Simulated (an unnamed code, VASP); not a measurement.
## HfTi5N6 in VASP and in the unnamed code

```
Hf Ti N
1.0
     3.05206    0.00000    0.00000
     0.00000    3.05206    0.00000
     0.00000    0.00000   12.92441
Hf Ti N
1 5 6
Direct
  0.00000 0.00000 0.00000
  0.50000 0.50000 0.17873
  0.00000 0.00000 0.33558
  0.50000 0.50000 0.50000
  0.00000 0.00000 0.66442
  0.50000 0.50000 0.82127
  0.00000 0.00000 0.17184
  0.50000 0.50000 0.33807
  0.00000 0.00000 0.50000
  0.50000 0.50000 0.66193
  0.00000 0.00000 0.82816
  0.50000 0.50000 0.00000
```

Alike in both runs: functional PBE; k mesh 12 × 12 × 4; occupations gaussian, width 0.1 eV; no spin polarisation.

The unnamed code relaxed the structure, and its values are those at the end. VASP's run is a single point on that final structure, the one shown.

|  | VASP | unnamed code |
| --- | --- | --- |
| version | VASP 6.6.1 | unnamed code |
| potentials or method | VASP PAW PBE potentials, release 64 (Hf_pv, Ti_sv, N), cutoff 520 eV | scalar-relativistic, plane waves, PAW |
| valence electrons in the cell | 100 | 116 |

VASP gave:

* gap on the k mesh at the Fermi level (eV): none
* pressure (GPa): -0.1
* rms of the force components (eV/Å): 0.021

Which values does the unnamed code return?

gap on the k mesh at the Fermi level (eV): none; pressure (GPa): 0.0; rms of the force components (eV/Å): 0.000.

A gap of «none» marks a metal or a gap that the smearing closes. The functional is the same, so the differences come from potentials, cutoffs and numerics. VASP's potentials hold 100 valence electrons a cell and the unnamed code's 116, so a difference there can come from the potentials and not from the codes.

Spin-orbit coupling is off throughout.

How long it took:

- unnamed code: 8.1 min of wall time on 1 thread of an Intel Xeon at 2.5 GHz (Skylake/Cascade Lake), started by `dft run input.yaml --threads 1 --pin off --max-ram 2560MiB --backend cpu --events-out ev --progress --plain --runs-dir out`.

Each time is that of a single run on a shared host, so it is rough. The unnamed code's time covers its whole relaxation, of 5 steps. The unnamed code was a development build. These times show the scale of the cost.
